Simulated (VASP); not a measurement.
A run of VASP 6.6.1 is set up as follows.

The input INCAR:

```
ALGO     = Normal         # electronic algorithm
EDIFF    = 1E-6           # SCF threshold, eV
ENCUT    = 500            # plane-wave cutoff, eV
GGA      = PE             # functional
GGA_COMPAT= False        
ISIF     = 2              # what is computed and relaxed
ISMEAR   = 0              # smearing method
LASPH    = True           # aspherical terms in the spheres
LCHARG   = False          # write CHGCAR
LREAL    = False          # projectors in reciprocal space
LWAVE    = False          # write WAVECAR
NBANDS   = 16             # bands
NELM     = 120            # most SCF steps
PREC     = Accurate       # precision mode
SIGMA    = 0.013000000000000001 # smearing width, eV
```

Contents of KPOINTS:

```
k-points
0
Gamma
  7 7 7
```

The input POSCAR:

```
TaTe
1.0
    3.6169455900      0.0000000000      0.0000000000
    0.0000000000      3.6169455900      0.0000000000
    0.0000000000      0.0000000000      3.6169455900
Ta Te
1 1
Direct
    0.0000000000      0.0000000000      0.0000000000
    0.5000000000      0.5000000000      0.5000000000
```

Potentials or basis: VASP PAW PBE potentials, release 64 (Ta_pv, Te).

The run is started by

```sh
$ cat potpaw_PBE.64/Ta_pv/POTCAR potpaw_PBE.64/Te/POTCAR > POTCAR
$ mpirun -np 1 vasp_std > vasp.out
```

Task: What does it give for the pressure?

Result: -16.6 GPa.

Task: What does it give for the band gap on the k mesh?

Result: Zero (an odd number of electrons rules out a gap without spin polarisation).

Caveat: the cell stands under tension; spin-orbit coupling is left out, which moves the levels of the heavy elements.

The PBE single point behind this (2 atoms in its input) needed 25 s (wall time) on one MPI rank of Intel Xeon 8259CL. The host was shared with other jobs, which can slow a run.
